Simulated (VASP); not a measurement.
# Mn (P6_3/mmc) in VASP: notebook

Mn is run at these levels: PBE; tasks: single point.

Program: VASP 6.6.1. These are calculated values, not measurements. Logs are shortened: lines on timing, memory, paths and dates and some standing lists are left out, and cuts for length are marked.

## (1) The cell of the first run

It takes space group P6_3/mmc (No. 194, hexagonal). The conventional cell has a = 2.417 Å, b = 2.417 Å, c = 7.798 Å, α = 90.00°, β = 90.00°, γ = 120.00°. Within 3.2 Å of Mn (site symmetry -3m) lie 12 Mn at 2.40 to 2.42 Å. Mn (site symmetry -6m2) has 12 Mn at 2.40 to 2.42 Å within 3.2 Å.

This isn't the form of Mn at room conditions, which is a 58-atom cubic cell.

## (2) Single point, PBE (9.86 Å³/atom)

INCAR

```
PREC = Accurate
ENCUT = 520
EDIFF = 1E-6
ISMEAR = -1
SIGMA = 0.1
LREAL = False
LASPH = True
NELM = 60
ALGO = Normal
ISIF = 2
LWAVE = False
LCHARG = False
GGA = PE
NBANDS = 34
```

KPOINTS

```
Automatic mesh
0
Gamma
  16 16 5
```

POSCAR

```
Mn
1.0
    2.4167980228      0.0000000000      0.0000000000
   -1.2083990114      2.0930084835      0.0000000000
    0.0000000000      0.0000000000      7.7984282755
Mn
4
Direct
    1.0000000000      1.0000000000      0.0000000000
    1.0000000000      1.0000000000      0.5000000000
    0.3333333333      0.6666666667      0.2500000000
    0.6666666667      0.3333333333      0.7500000000
```

Potentials or basis: VASP PAW PBE potentials, release 64 (Mn_pv).

On the command line:

```sh
cat potpaw_PBE.64/Mn_pv/POTCAR > POTCAR
mpirun -np 1 vasp_std > vasp.out
```

OUTCAR:

```text
PREC = Accurate
   ENCUT = 520
   EDIFF = 1E-6
   ISMEAR = -1
   LREAL = False
   LASPH = True
   NELM = 60
   ISIF = 2
   GGA = PE

 ion  position               nearest neighbor table
   1  0.000  0.000  0.000-   3 2.40   4 2.40   3 2.40   4 2.40   4 2.40   3 2.40
   2  0.000  0.000  0.500-   3 2.40   4 2.40   3 2.40   4 2.40   4 2.40   3 2.40
   3  0.333  0.667  0.250-   1 2.40   2 2.40   1 2.40   2 2.40   1 2.40   2 2.40
   4  0.667  0.333  0.750-   1 2.40   2 2.40   1 2.40   2 2.40   1 2.40   2 2.40

  LATTYP: Found a hexagonal cell.
 ALAT       =     2.4167980228
 C/A-ratio  =     3.2267604500

  Lattice vectors:

 A1 = (   2.4167980228,   0.0000000000,   0.0000000000)
 A2 = (  -1.2083990114,   2.0930084835,   0.0000000000)
 A3 = (   0.0000000000,   0.0000000000,   7.7984282755)

Analysis of symmetry for initial positions (statically):
=====================================================================
 Subroutine PRICEL returns:
 Original cell was already a primitive cell.

 Routine SETGRP: Setting up the symmetry group for a
 hexagonal supercell.

 Subroutine GETGRP returns: Found 24 space group operations
 (whereof 12 operations were pure point group operations)
 out of a pool of 24 trial point group operations.

The static configuration has the point symmetry D_3d.
 The point group associated with its full space group is D_6h.

Analysis of symmetry for dynamics (positions and initial velocities):
=====================================================================
 Subroutine PRICEL returns:
 Original cell was already a primitive cell.

 Routine SETGRP: Setting up the symmetry group for a
 hexagonal supercell.

 Subroutine GETGRP returns: Found 24 space group operations
 (whereof 12 operations were pure point group operations)
 out of a pool of 24 trial point group operations.

The dynamic configuration has the point symmetry D_3d.
 The point group associated with its full space group is D_6h.

 Subroutine INISYM returns: Found 24 space group operations
 (whereof 12 operations are pure point group operations),
 and found     1 'primitive' translations

----------------------------------------------------------------------------------------

                                     Primitive cell

  volume of cell :      39.4474

  direct lattice vectors                    reciprocal lattice vectors
     2.416798023  0.000000000  0.000000000     0.413770613  0.238890575  0.000000000
    -1.208399011  2.093008483  0.000000000     0.000000000  0.477781150  0.000000000
[... 84 lines left out ...]
   LNONCOLLINEAR =      F non collinear calculations
   LSORBIT =      F    spin-orbit coupling
   LASPH  =      T    aspherical Exc in radial PAW
   ENCUT  =  520.0 eV  38.22 Ry    6.18 a.u.   4.49  4.49 14.50*2*pi/ulx,y,z
   NELM   =     60;   NELMIN=  2; NELMDL= -5     # of ELM steps
   EDIFF  = 0.1E-05   stopping-criterion for ELM
   LREAL  =      F    real-space projection
[... 7 lines left out ...]
   TEBEG  =    0.0;   TEEND  =   0.0 temperature during run
   PSTRESS=    0.0 pullay stress
   NELECT =      52.0000    total number of electrons
   NUPDOWN=      -1.0000    fix difference up-down
   EMIN   =  10.00;   EMAX   =-10.00  energy-range for DOS
   EFERMI =   0.00;   METHOD = LEGACY
   ISMEAR =    -1;   SIGMA  =   0.10  broadening in eV -4-tet -1-fermi 0-gaus
   EFERMI_NEDOS =   21; number of points for ismear=-14 and -15
   IALGO  =     38    algorithm
   IMIX   =      4    mixing-type and parameters
     AMIX     =   0.40;   BMIX     =  1.00
     AMIX_MAG =   1.60;   BMIX_MAG =  1.00
  volume/ion in A,a.u.               =       9.86        66.55
  Fermi-wavevector in a.u.,A,eV,Ry     =   1.795022  3.392100 43.839392  3.222104
  Thomas-Fermi vector in A             =   2.856859
   LORBIT       =      0    0 simple, 1 ext, 2 COOP (PROOUT), +10 PAW based schemes
   GGA     = PE    functional components
   LHFCALC =     F    Hartree Fock is set to
   AEXX    =    0.0000 exact exchange contribution
   IVDW    =     0    specifies the selected vdW correction
   LEPSILON=     F    determine dielectric tensor
   LRPA    =     F    only Hartree local field effects (RPA)
 non-spin polarized calculation
  energy-cutoff  :      520.00
  volume of cell :       39.45
 maximum number of plane-waves:      1091
 NGX is ok and might be reduce to    18
   NGX =  9   NGY =  9   NGZ = 29

 number of electron      51.9999994 magnetization

 Free energy of the ion-electron system (eV)
  ---------------------------------------------------
  ext. energy  EPLUGINS =         0.00000000
  ---------------------------------------------------
  free energy    TOTEN  =       -35.58686601 eV

  energy without entropy =      -35.43148827  energy(sigma->0) =      -35.50917714

 E-fermi :  11.7074     XC(G=0): -14.5463

 val. band max:       11.6950429975   @ k =   0.3125   0.0000   0.0000
 cond. band min:      11.7092526595   @ k =   0.3125   0.2500   0.0000
 fundamental gap:      0.0142096620
 Fermi energy:        11.7074304712

 k-point     1 :       0.0000    0.0000    0.0000
  band No.  band energies     occupation
      1     -36.8172      2.00000
      2     -36.3499      2.00000
      3     -36.2742      2.00000
      4     -35.9320      2.00000
      5     -35.9320      2.00000
      6     -35.8658      2.00000
[... 877 lines left out ...]
     33      14.6602      0.00000
     34      15.4516      0.00000

 [... further k-points ...]

------------------------ aborting loop because EDIFF is reached ----------------------------------------

  FORCE on cell =-STRESS in cart. coord.  units (eV):
  Direction    XX          YY          ZZ          XY          YZ          ZX
  --------------------------------------------------------------------------------------
  -------------------------------------------------------------------------------------
  Total        6.8941302      6.8941302      6.8505260      0.0000000     -0.0000000      0.0000000
  in kB      280.0087711    280.0087711    278.2377648      0.0000000     -0.0000000      0.0000000
  external PRESSURE =     279.4184357 kB  Pullay stress =       0.0000000 kB

 VOLUME and BASIS-vectors are now :
 -----------------------------------------------------------------------------
  energy-cutoff  :      520.00
  volume of cell :       39.45
      direct lattice vectors                 reciprocal lattice vectors
     2.416798023  0.000000000  0.000000000     0.413770613  0.238890575  0.000000000
    -1.208399011  2.093008483  0.000000000     0.000000000  0.477781150  0.000000000
     0.000000000  0.000000000  7.798428276     0.000000000  0.000000000  0.128230967

 POSITION                                       TOTAL-FORCE (eV/Angst)
 -----------------------------------------------------------------------------------
      0.00000      0.00000      0.00000        -0.000000      0.000000      0.000000
      0.00000      0.00000      3.89921        -0.000000      0.000000      0.000000
     -0.00000      1.39534      1.94961        -0.000000      0.000000     -0.000000
      1.20840      0.69767      5.84882         0.000000      0.000000     -0.000000
 -----------------------------------------------------------------------------------
    total drift:                                0.000000     -0.000000      0.000000

  FREE ENERGIE OF THE ION-ELECTRON SYSTEM (eV)
  ---------------------------------------------------
  free  energy   TOTEN  =       -35.5868660118 eV

  energy  without entropy=      -35.4314882689  energy(sigma->0) =      -35.50917714
```

stdout:

```text
POSCAR found type information on POSCAR Mn
 POSCAR found :  1 types and       4 ions
 scaLAPACK will be used
 LDA part: xc-table for (Slater+PW92), standard interpolation
 POSCAR, INCAR and KPOINTS ok, starting setup
 FFT: planning ... GRIDC
 FFT: planning ... GRID_SOFT
 FFT: planning ... GRID
 WAVECAR not read
 entering main loop
```

It took 58 s on 1 thread of AMD EPYC 9R45 (Zen 5), shared host; peak memory 0.18 GiB.

Results:

| Property | Result |
| --- | --- |
| Free energy | -35.5869 eV |
| Pressure | 27.9 GPa |
| Band gap on the k mesh | zero (bands 26 and 27 overlap by 2.49 eV) |

Levels at points of the mesh, in eV from the Fermi level:
| k point | band 23 | band 24 | band 25 | band 26 | band 27 | band 28 | band 29 | band 30 |
| --- | --- | --- | --- | --- | --- | --- | --- | --- |
| (0.00, 0.00, 0.00) | -1.14 | -0.88 | -0.88 | -0.80 | -0.80 | 0.27 | 0.27 | 0.78 |
| (0.50, 0.00, 0.00) | -0.61 | 0.11 | 0.12 | 1.51 | 1.97 | 1.98 | 2.08 | 2.09 |

Caveat: the cell stands under pressure; the run has no spin polarisation. Spin polarisation is off, so any magnetic state and its effect on volume and gap are missing.

## (3) Single point, PBE (10.29 Å³/atom)

This run uses another cell than the first one, of 10.29 Å³/atom.

INCAR

```
SYSTEM = Mn
  PREC = Accurate
  ENCUT = 520
  EDIFF = 1E-6
  ISMEAR = -1
  SIGMA = 0.1
  LREAL = .False.
  LASPH = .True.
  NELM = 100
  ALGO = Normal
  ISIF = 2
  LWAVE = .False.
  LCHARG = .True.
  GGA = PE
  LELF = .True.
  LVHAR = .True.
  NBANDS = 34
```

KPOINTS

```
regular mesh
0
Gamma
  16 16 5
  0 0 0
```

POSCAR

```
Mn
1.0
    2.4513283740      0.0000000000      0.0000000000
   -1.2256641870      2.1229126449      0.0000000000
    0.0000000000      0.0000000000      7.9098494474
Mn
4
Direct
    1.0000000000      1.0000000000      0.0000000000
    1.0000000000      1.0000000000      0.5000000000
    0.3333333333      0.6666666667      0.2500000000
    0.6666666667      0.3333333333      0.7500000000
```

Potentials or basis: VASP PAW PBE potentials, release 64 (Mn_pv).

On the command line:

```sh
cat potpaw_PBE.64/Mn_pv/POTCAR > POTCAR
mpirun -np 1 vasp_std > vasp.out
```

Run time: 56 s. Hardware: 1 thread of AMD EPYC 9R45 (Zen 5), shared host; peak memory 0.18 GiB.

The run converged. Its results:

```
Free energy            : -35.8007 eV
Pressure               : 12.4 GPa
Band gap on the k mesh : zero (bands 26 and 27 overlap by 2.33 eV)
```

Stress tensor (GPa, compression positive):
```
12.41  0.00  0.00
 0.00 12.41  0.00
 0.00  0.00 12.30
```

Levels at points of the mesh, in eV from the Fermi level:
```csv
k point,band 23,band 24,band 25,band 26,band 27,band 28,band 29,band 30
"(0.00, 0.00, 0.00)",-1.07,-0.82,-0.82,-0.75,-0.75,0.26,0.26,0.74
"(0.50, 0.00, 0.00)",-0.58,0.11,0.12,1.41,1.86,1.86,1.96,1.97
```

Caveat: the cell stands under pressure; the run has no spin polarisation.

## (4) Single point, PBE (10.72 Å³/atom)

This run uses another cell than the first one, of 10.72 Å³/atom.

INCAR

```
PREC = Accurate
ENCUT = 520
EDIFF = 1E-6
ISMEAR = -1
SIGMA = 0.1
LREAL = F
LASPH = T
NELM = 60
ALGO = Normal
ISIF = 2
LWAVE = F
LCHARG = F
GGA = PE
NBANDS = 34
```

KPOINTS

```
Automatic mesh
0
Gamma
  16 16 5
```

POSCAR

```
Mn
1.0
    2.4849123881      0.0000000000      0.0000000000
   -1.2424561940      2.1519972542      0.0000000000
    0.0000000000      0.0000000000      8.0182170156
Mn
4
Direct
    1.0000000000      1.0000000000      0.0000000000
    1.0000000000      1.0000000000      0.5000000000
    0.3333333333      0.6666666667      0.2500000000
    0.6666666667      0.3333333333      0.7500000000
```

On the command line:

```sh
cat potpaw_PBE.64/Mn_pv/POTCAR > POTCAR
mpirun -np 1 vasp_std > vasp.out
```

It took 57 s on 1 thread of AMD EPYC 9R45 (Zen 5), shared host; peak memory 0.18 GiB.

Results (log left out):

| Property | Result |
| --- | --- |
| Free energy | -35.8651 eV |
| Pressure | -0.1 GPa |
| Band gap on the k mesh | zero (bands 26 and 27 overlap by 2.19 eV) |

Stress tensor (GPa, compression positive):
```
-0.07  0.00  0.00
 0.00 -0.07  0.00
 0.00  0.00 -0.19
```

Levels at points of the mesh, in eV from the Fermi level:
| k point | band 24 | band 25 | band 26 | band 27 | band 28 | band 29 |
| --- | --- | --- | --- | --- | --- | --- |
| (0.00, 0.00, 0.00) | -0.77 | -0.77 | -0.70 | -0.70 | 0.24 | 0.24 |
| (0.50, 0.00, 0.00) | 0.11 | 0.12 | 1.33 | 1.75 | 1.75 | 1.84 |

Caveat: the run has no spin polarisation.

## (5) Single point, PBE (11.15 Å³/atom)

This run uses another cell than the first one, of 11.15 Å³/atom.

INCAR

```
SYSTEM = Mn
ALGO     = Normal         ! electronic algorithm
EDIFF    = 1E-7           ! SCF threshold, eV
ENCUT    = 520            ! plane-wave cutoff, eV
GGA      = PE             ! functional
ISIF     = 2              ! what is computed and relaxed
ISMEAR   = -1             ! smearing method
LASPH    = .True.         ! aspherical terms in the spheres
LCHARG   = .False.        ! write CHGCAR
LREAL    = .False.        ! projectors in reciprocal space
LWAVE    = .False.        ! write WAVECAR
NBANDS   = 34             ! bands
NELM     = 100            ! most SCF steps
PREC     = Accurate       ! precision mode
SIGMA    = 0.1            ! smearing width, eV
```

KPOINTS

```
k-points
0
Gamma
  16 16 5
  0 0 0
```

POSCAR

```
Mn
1.0
    2.5176123536      0.0000000000      0.0000000000
   -1.2588061768      2.1803162551      0.0000000000
    0.0000000000      0.0000000000      8.1237319712
Mn
4
Direct
    1.0000000000      1.0000000000      0.0000000000
    1.0000000000      1.0000000000      0.5000000000
    0.3333333333      0.6666666667      0.2500000000
    0.6666666667      0.3333333333      0.7500000000
```

On the command line:

```sh
cat potpaw_PBE.64/Mn_pv/POTCAR > POTCAR
mpirun -np 1 vasp_std > vasp.out
```

Run time: 79 s. Hardware: 1 thread of AMD EPYC 9R45 (Zen 5), shared host; peak memory 0.19 GiB.

The run converged. Its results:

| Quantity | Value |
| --- | --- |
| Free energy | -35.8095 eV |
| Pressure | -10.1 GPa |
| Band gap on the k mesh | zero (bands 26 and 27 overlap by 2.07 eV) |

Stress tensor (GPa, compression positive):
```
-10.04   0.00   0.00
  0.00 -10.04   0.00
  0.00   0.00 -10.22
```

Levels at points of the mesh, in eV from the Fermi level:
```csv
k point,band 24,band 25,band 26,band 27,band 28,band 29
"(0.00, 0.00, 0.00)",-0.73,-0.73,-0.66,-0.66,0.23,0.23
"(0.50, 0.00, 0.00)",0.11,0.12,1.26,1.65,1.65,1.74
```

Caveat: the cell stands under tension; the run has no spin polarisation.

## (6) Summary

```csv
cell,gap on the mesh (eV),pressure (GPa)
"a = 2.417, b = 2.417, c = 7.798 Å, angles 90.0, 90.0, 120.0°, 4 atoms",none,27.9
"a = 2.451, b = 2.451, c = 7.910 Å, angles 90.0, 90.0, 120.0°, 4 atoms",none,12.4
"a = 2.485, b = 2.485, c = 8.018 Å, angles 90.0, 90.0, 120.0°, 4 atoms",none,-0.1
"a = 2.518, b = 2.518, c = 8.124 Å, angles 90.0, 90.0, 120.0°, 4 atoms",none,-10.1
```

Alike in all rows: task single point; level PBE; potentials or basis VASP PAW PBE potentials, release 64 (Mn_pv); no spin polarisation; k mesh 16 × 16 × 5; cutoff (eV) 520; smearing fermi-dirac 0.1 eV.

Caveats: the run has no spin polarisation; the cell stands under pressure (at least some runs); the cell stands under tension (at least some runs).

Total energies depend on the potentials used, so only differences within one code and one set of settings carry meaning.
